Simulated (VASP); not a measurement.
Crystal: Pb.

```
CELL_PARAMETERS angstrom
3.01821 -1.73857 0.00000
3.01821 1.73857 0.00000
-2.10126 0.00000 6.05432
ATOMIC_POSITIONS crystal
Pb 0.90851 0.90851 0.72629
Pb 0.09149 0.09149 0.27371
```

Base run:

```yaml
Program: VASP 6.6.1
Functional: PBEsol
Potentials_or_basis: VASP PAW PBE potentials, release 64 (Pb_d)
Cutoff: 520 eV
k_mesh: 9 × 9 × 5
Occupations: fermi-dirac, width 0.05 eV
Spin: no spin polarisation
```

Its results: band gap on the k mesh zero (bands 14 and 15 overlap by 7.76 eV); pressure -1.0 GPa; largest force 0.103 eV/Å.

Problem. The run is repeated on the same cell with these changes: functional from PBEsol to r2SCAN; further incar settings from ALGO = Fast; EDIFF = 1e-06; NBANDS = 21 to ALGO = Normal; EDIFF = 1e-06; NBANDS = 21. What comes out?

Solution. Band gap on the k mesh zero (bands 14 and 15 overlap by 8.13 eV); pressure 0.5 GPa; largest force 0.112 eV/Å.

Caveats: the PAW data sets were made with another functional, which shifts forces and pressure a little; spin-orbit coupling is left out, which moves the levels of the heavy elements.

Wall times with 2 atoms in the input: PBEsol single point, 85 s; r2SCAN single point, 4.8 min. They ran on one MPI rank of Intel Xeon Platinum 8488C (Sapphire Rapids). Launch command: `mpirun -np 1 vasp_std > vasp.out`. This isn't a like-for-like benchmark. The hosts were shared with other jobs.
